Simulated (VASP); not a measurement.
# Al5Cl: relaxation of cell and atoms with PBE

Crystal: Al5Cl.

```
Al Cl
1.0
     0.00000    3.89571    3.89571
     3.89571    0.00000    3.89571
     3.89571    3.89571    0.00000
Al Cl
5 1
Direct
  0.89083 0.89083 0.89083
  0.89083 0.89083 0.32752
  0.89083 0.32752 0.89083
  0.32752 0.89083 0.89083
  0.25000 0.25000 0.25000
  0.50000 0.50000 0.50000
```

The cell was generated, and may not be a known phase.

```
Program                : VASP 6.6.1
Task                   : relaxation of cell and atoms
Functional             : PBE
Potentials or basis    : VASP PAW PBE potentials, release 64 (Al, Cl)
Cutoff                 : 500 eV
k mesh                 : 4 × 4 × 4
Occupations            : gaussian, width 0.1 eV
Spin                   : no spin polarisation
Dipole correction      : no
Further INCAR settings : ALGO = Normal; EDIFF = 1e-07; IBRION = 2; EDIFFG = -0.04; NSW = 90; ISIF = 3
```

```yaml
Relaxed_volume: 19.53 Å³/atom
Relaxed_cell: a = 5.493 Å, b = 5.493 Å, c = 5.493 Å, α = 60.00°, β = 60.00°, γ = 60.00°
Space_group_after_relaxing_to_0.1_Å: F-43m (No. 216)
Energy_gained_by_relaxing: 257.0 meV/atom
Ionic_steps: 7
Pressure_after_relaxing: 0.0 GPa
Largest_force_after_relaxing: 0.018 eV/Å
```

Forces on the atoms (eV/Å):
```
Al   0.010  0.010  0.010
Al  -0.010 -0.010  0.010
Al  -0.010  0.010 -0.010
Al   0.010 -0.010 -0.010
Al   0.000  0.000  0.000
Cl   0.000  0.000  0.000
```

Step by step:
```
step  energy change (eV)  largest force (eV/Å)  pressure (GPa)  volume (Å³)
   1              0.0000                4.2157            5.29       118.25
   2             -1.3733                0.0316           -3.93       129.73
   3             -1.3905                0.3302           -3.42       128.16
   4             -1.5266                0.0944           -1.30       120.66
   5             -1.5418                0.0416           -0.11       117.57
   6             -1.5418                0.0517           -0.03       117.36
   7             -1.5421                0.0176            0.04       117.21
```

Final structure:
```
CELL_PARAMETERS angstrom
0.00000 3.88426 3.88426
3.88426 0.00000 3.88426
3.88426 3.88426 0.00000
ATOMIC_POSITIONS crystal
Al 0.87519 0.87519 0.87519
Al 0.87519 0.87519 0.37443
Al 0.87519 0.37443 0.87519
Al 0.37443 0.87519 0.87519
Al 0.25000 0.25000 0.25000
Cl 0.50000 0.50000 0.50000
```

Levels at points of the mesh, in eV from the Fermi level:
```csv
k point,band 7,band 8,band 9,band 10,band 11,band 12,band 13,band 14,band 15
"(0.00, 0.00, 0.00)",-2.50,-2.50,-2.50,-2.33,-1.61,-1.61,-1.61,-0.11,-0.11
"(0.50, 0.00, 0.00)",-3.32,-3.32,-2.90,-0.51,-0.51,-0.49,1.50,1.50,1.95
"(0.50, 0.50, 0.00)",-2.78,-2.02,-2.02,-1.66,1.43,1.81,1.81,2.05,2.24
```

It took 120 s on 1 thread of Intel Xeon 8481C, with other jobs on the host, peak memory 0.24 GiB.

Caveat: the highest band is partly filled, so the run has too few bands.
